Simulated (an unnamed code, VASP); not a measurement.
# One calculation of Te2Mo, two programs

```xyz
3
Lattice="3.4545 0.0000 0.0000 -1.7273 2.9917 0.0000 0.0000 0.0000 31.5342" Properties=species:S:1:pos:R:3 pbc="T T T"
Mo    0.0000    1.9945    9.0000
Te    1.7273    0.9972   10.8290
Te    1.7273    0.9972    7.1710
```

Change from the starting cell: hydrostatic strain -3.0%.

Alike in both runs: task single point; functional PBE; k mesh 12 × 12 × 1; occupations fermi-dirac, width 0.02 eV; no spin polarisation.

|  | VASP | unnamed code |
| --- | --- | --- |
| version | VASP 6.6.1 | unnamed code |
| potentials or method | VASP PAW PBE potentials, release 64 (Mo_sv, Te) | plane waves, PAW |
| plane-wave cutoff (eV) | 520 | 420 |
| valence electrons in the cell | 26 | 46 |

|  | VASP | unnamed code | unnamed code less VASP |
| --- | --- | --- | --- |
| gap on the k mesh at the Fermi level (eV) | 1.24 | 1.23 | -0.004 |
| rms of the force components (eV/Å) | 0.120 | 0.115 | -0.0058 |

Atom by atom the forces differ by 0.006 eV/Å (rms over components). VASP's potentials hold 26 valence electrons a cell and the unnamed code's 46, so a difference there can come from the potentials and not from the codes.

Neither program's run includes spin-orbit coupling.

Run times:

|  | VASP | unnamed code |
| --- | --- | --- |
| wall time | not given | 7.8 s |
| run on | 1 core | 2 threads |
| processor | Intel Xeon 6975P-C (Granite Rapids) | AMD EPYC 7R13 (Zen 3) |
| launch command | `mpirun -np 1 vasp_std > vasp.out` | `dft run input.yaml --threads 2 --pin off --max-ram 29491MiB --backend cpu --events-out ev --progress --plain --runs-dir out` |

Each time is that of a single run on a host shared with other jobs, which can slow it. A time includes anything else that the run computed. The unnamed code was a development build. These times show the scale of the cost.
